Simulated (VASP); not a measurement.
A run of VASP 6.6.1 is set up as follows.

The input INCAR:

```
SYSTEM = Zn
PREC = Accurate
ENCUT = 520
EDIFF = 1E-6
ISMEAR = -1
SIGMA = 0.1
LREAL = .False.
LASPH = .True.
NELM = 80
ALGO = Normal
ISIF = 2
LWAVE = .False.
LCHARG = .False.
GGA = PE
NBANDS = 32
```

Contents of KPOINTS:

```
Automatic mesh
0
Gamma
  14 7 8
  0 0 0
```

The input POSCAR:

```
Zn
1.0
   -1.3179064512      2.2826809330      0.0000000000
    0.0000000000      0.0000000000      5.0929172529
    3.9537193534      2.2826809330      0.0000000000
Zn
4
Direct
    0.5000000000      0.2500000000      0.1666666670
    0.0000000000      0.2500000000      0.6666666670
    0.0000000000      0.7500000000      0.3333333330
    0.5000000000      0.7500000000      0.8333333330
```

Potentials or basis: VASP PAW PBE potentials, release 64 (Zn).

The run is started by

```bash
$ cat potpaw_PBE.64/Zn/POTCAR > POTCAR
$ mpirun -np 1 vasp_std > vasp.out
```

**Question.** Estimate the pressure.

**Answer.** 0.5 GPa.

**Question.** Estimate the band gap on the k mesh.

**Answer.** Zero (bands 24 and 25 overlap by 3.37 eV).

Forces on the atoms (eV/Å):
```
Zn  -0.002 -0.001  0.000
Zn  -0.002 -0.001  0.000
Zn   0.002  0.001  0.000
Zn   0.002  0.001  0.000
```

Cost: the PBE single point behind this (4 atoms in its input) took 1.8 min of wall time on one MPI rank of Intel Xeon Platinum 8559C (Emerald Rapids). The host was shared, so the time is rough.
